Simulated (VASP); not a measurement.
Ti9S: single point with PBE

Ti9S, a slab with vacuum:

```
CELL_PARAMETERS angstrom
2.83197 0.00000 0.00000
0.00000 7.93166 0.00000
0.00000 0.00000 19.92688
ATOMIC_POSITIONS crystal
Ti 0.00000 0.50000 0.20073
Ti 0.50000 0.16667 0.20073
Ti 0.50000 0.83333 0.20073
Ti 0.00000 0.00000 0.31221
Ti 0.50000 0.66849 0.31087
Ti 0.50000 0.33151 0.31087
Ti 0.00000 0.50000 0.41776
Ti 0.50000 0.16664 0.42289
Ti 0.50000 0.83336 0.42289
S 0.50000 0.49997 0.51066
```

```yaml
Program: VASP 6.6.1
Task: single point
Functional: PBE
Potentials_or_basis: VASP PAW PBE potentials, release 64 (Ti_sv, S)
Cutoff: 520 eV
k_mesh: 9 × 4 × 1
Occupations: gaussian, width 0.1 eV
Spin: no spin polarisation
Dipole_correction: yes
Further_INCAR_settings: ALGO = Normal; EDIFF = 1e-06; NBANDS = 68
```

```yaml
Largest_force: 0.475 eV/Å
Band_gap_on_the_k_mesh: zero (bands 57 and 58 overlap by 0.29 eV)
```

Forces on the atoms (eV/Å):
```
Ti   0.000  0.000  0.308
Ti   0.000  0.022 -0.046
Ti   0.000 -0.022 -0.046
Ti   0.000  0.000  0.068
Ti   0.000  0.194 -0.299
Ti   0.000 -0.194 -0.299
Ti   0.000  0.000  0.276
Ti   0.000  0.475  0.016
Ti   0.000 -0.475  0.016
S    0.000  0.000  0.007
```

Levels at points of the mesh, in eV from the Fermi level:
| k point | band 53 | band 54 | band 55 | band 56 | band 57 | band 58 | band 59 | band 60 | band 61 | band 62 |
| --- | --- | --- | --- | --- | --- | --- | --- | --- | --- | --- |
| (0.00, 0.00, 0.00) | -0.30 | -0.24 | -0.17 | -0.14 | -0.05 | 0.00 | 0.06 | 0.15 | 0.25 | 0.46 |
| (0.00, 0.50, 0.00) | -0.41 | -0.32 | -0.16 | -0.05 | 0.00 | 0.26 | 0.28 | 0.33 | 0.52 | 0.61 |

Run time: 41 min on 1 thread of AMD EPYC 7R13 (shared host), peak memory 0.67 GiB.
